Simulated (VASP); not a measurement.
Set up this calculation in VASP 6.6.1, as the native input.

- Task: single point
- Functional: PBE
- Potentials or basis: VASP PAW PBE potentials, release 64 (Cm, As)
- Cutoff: 520 eV
- k mesh: 10 × 10 × 10
- Occupations: gaussian, width 0.05 eV
- Spin: collinear spin
- Starting moments: [7.48, 0.0] μB
- Dipole correction: no
- Further INCAR settings: ALGO = Normal; EDIFF = 1e-06; NBANDS = 22

The structure of CmAs lies in POSCAR:

```
CmAs
1.0
    3.6499232304      0.0000000000      0.0000000000
    0.0000000000      3.6499232304      0.0000000000
    0.0000000000      0.0000000000      3.6499232304
Cm As
1 1
Direct
    0.0000000000      0.0000000000      0.0000000000
    0.5000000000      0.5000000000      0.5000000000
```

These files were run (other wordings do the same):

INCAR

```
SYSTEM = CmAs
  PREC = Accurate
  ENCUT = 520
  EDIFF = 1E-6
  ISMEAR = 0
  SIGMA = 0.05
  LREAL = .FALSE.
  LASPH = .TRUE.
  NELM = 150
  ALGO = Normal
  ISIF = 2
  LWAVE = .FALSE.
  LCHARG = .TRUE.
  ISPIN = 2
  MAGMOM = 7.48 0
  LORBIT = 11
  LMAXMIX = 6
  GGA = PE
  LELF = .TRUE.
  LVHAR = .TRUE.
  NBANDS = 22
```

KPOINTS

```
regular mesh
0
G
  10 10 10
  0 0 0
```

Potentials or basis: VASP PAW PBE potentials, release 64 (Cm, As).

Run with:

```sh
$ cat potpaw_PBE.64/Cm/POTCAR potpaw_PBE.64/As/POTCAR > POTCAR
$ mpirun -np 1 vasp_std > vasp.out
```

It gave:

```yaml
Pressure: -2.6 GPa
Band_gap_on_the_k_mesh: zero (filled and empty bands overlap)
Net_moment: 6.99 μB per cell
Site_moments: Cm +6.77; As -0.12 μB
Valence_electrons_inside_the_program's_atomic_spheres: Cm 16.15; As 2.78
```

Caveat: the magnetic or orbital state may not be the lowest; spin-orbit coupling is left out, which moves the levels of the heavy elements.

Wall time 80 s on 1 thread of Intel(R) Xeon(R) 6975P-C (Granite Rapids), on a shared host, peak memory 0.27 GiB.
